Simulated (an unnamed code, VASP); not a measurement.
## LaNbO: VASP beside the unnamed code

Contents of INCAR:

```
SYSTEM = LaNbO
ALGO = Normal
EDIFF = 1E-7
EDIFFG = -0.01
ENCUT = 600
GGA = PE
IBRION = 2
ISIF = 3
ISMEAR = 0
LASPH = .True.
LCHARG = .False.
LREAL = .False.
LWAVE = .False.
NELM = 60
NSW = 100
PREC = Accurate
SIGMA = 0.1
```

KPOINTS

```
k-points
0
Gamma
  12 12 4
  0 0 0
```

Contents of POSCAR:

```
LaNbO
1.0
    3.2819066876      0.0000000000      0.0000000000
   -1.6409533438      2.8422145643      0.0000000000
    0.0000000000      0.0000000000     11.4977473581
La Nb O
2 2 2
Direct
    0.0000000000      0.0000000000      0.7227972441
    0.0000000000      0.0000000000      0.2227972441
    0.6666666667      0.3333333333      0.9670788165
    0.3333333333      0.6666666667      0.4670788165
    0.3333333333      0.6666666667      0.0701239295
    0.6666666667      0.3333333333      0.5701239295
```

Input for the unnamed code:

```yaml
crystal:
  lattice:
    - [3.2819066876, 0.0, 0.0]
    - [-1.6409533438, 2.8422145643, 0.0]
    - [0.0, 0.0, 11.4977473581]
  atoms:
    - { symbol: La, position: [0.0, 0.0, 0.7227972441] }
    - { symbol: La, position: [0.0, 0.0, 0.2227972441] }
    - { symbol: Nb, position: [0.6666666667, 0.3333333333, 0.9670788165] }
    - { symbol: Nb, position: [0.3333333333, 0.6666666667, 0.4670788165] }
    - { symbol: O, position: [0.3333333333, 0.6666666667, 0.0701239295] }
    - { symbol: O, position: [0.6666666667, 0.3333333333, 0.5701239295] }
basis:
  ecutwfc: 420
kpoints:
  mp_grid: { grid: [12, 12, 4] }
hamiltonian:
  xc: pbe
scf:
  occupations: { method: gaussian, width: 0.1 }
output:
  forces: true
  stress: true
  eigenvalues: true
relax:
  adjacent_minimum: "off"
  f_tol: 0.01
  max_steps: 80
  cell: { stress_tol: 0.05 }
```

Change from the starting cell: species swapped into the NdAgSn type (P6_3mc, No. 186).

Alike in both runs: task relaxation of cell and atoms; functional PBE; k mesh 12 × 12 × 4; occupations gaussian, width 0.1 eV; no spin polarisation.

```csv
,VASP,unnamed code
version,VASP 6.6.1,unnamed code
potentials or method,"VASP PAW PBE potentials, release 64 (La, Nb_sv, O)","scalar-relativistic, plane waves, PAW"
plane-wave cutoff (eV),600,420
valence electrons in the cell,60,60
```

The unnamed code gave:

```
gap on the k mesh at the Fermi level, each at its own relaxed structure (eV)  : none
relaxed volume (Å³/atom)                                                      : 17.85
relaxed length of the cell vector where the two differ most in proportion (Å) : 11.496
```

Problem. Which values does VASP return?

Solution. gap on the k mesh at the Fermi level, each at its own relaxed structure (eV): none; relaxed volume (Å³/atom): 17.81; relaxed length of the cell vector where the two differ most in proportion (Å): 11.484.

A gap of «none» marks a metal or a gap that the smearing closes.

Neither program's run includes spin-orbit coupling.

Time and hardware:

- unnamed code: 241 s of wall time on 1 thread of an AMD EPYC (Zen 3), started by `dft run input.yaml --threads 1 --pin off --max-ram 2560MiB --backend cpu --events-out ev --progress --plain --runs-dir out`.

Each run was timed once on a shared host, so it is rough. The unnamed code's time covers its whole relaxation, of 5 steps. The unnamed code was a development build. These times show the scale of the cost.
